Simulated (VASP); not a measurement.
Runs of VASP 6.6.1 on Al2O3. The structure is that of space group R3m (No. 160), or close to it. The cells are those of the table. 

| cell | gap on the mesh (eV) | pressure (GPa) | largest force (eV/Å) |
| --- | --- | --- | --- |
| a = 6.104 Å, angles 28.5°, 5 atoms | 4.11 | (b) | 0.08 |
| a = 5.939 Å, angles 29.3°, 5 atoms | (c) | 5.8 | 0.05 |
| a = 5.856 Å, angles 29.7°, 5 atoms | 4.33 | 9.4 | 0.12 |
| a = 6.187 Å, angles 28.1°, 5 atoms | 4.02 | -3.1 | 0.11 |
| a = 6.021 Å, angles 28.9°, 5 atoms | (a) | 2.5 | 0.06 |

Alike in all rows: task single point; level PBEsol; potentials or basis VASP PAW PBE potentials, release 64 (Al, O); no spin polarisation; k mesh 7 × 7 × 7; cutoff (eV) 600; smearing gaussian 0.05 eV.

Problem. Estimate the missing entries.

Solution. (a) 4.18; (b) -0.5; (c) 4.26.

Caveats: the PAW data sets were made with another functional, which shifts forces and pressure a little; the stress differs along the axes, from -5 to 2 GPa (at least some runs); the cell stands under pressure (at least some runs); the stress differs along the axes, from 7 to 15 GPa (at least some runs); the stress differs along the axes, from -10 to 0 GPa (at least some runs).

A k mesh can miss the band edges.

Time and hardware: 5 timed runs behind this (PBEsol single point; inputs of 5 atoms) took 2.3 to 3.5 min of wall time each (median 2.5 min), on one MPI rank of Intel Xeon Platinum 8375C (Ice Lake). Launch command: `mpirun -np 1 vasp_std > vasp.out`. The hosts were shared with other jobs, which can slow a run.
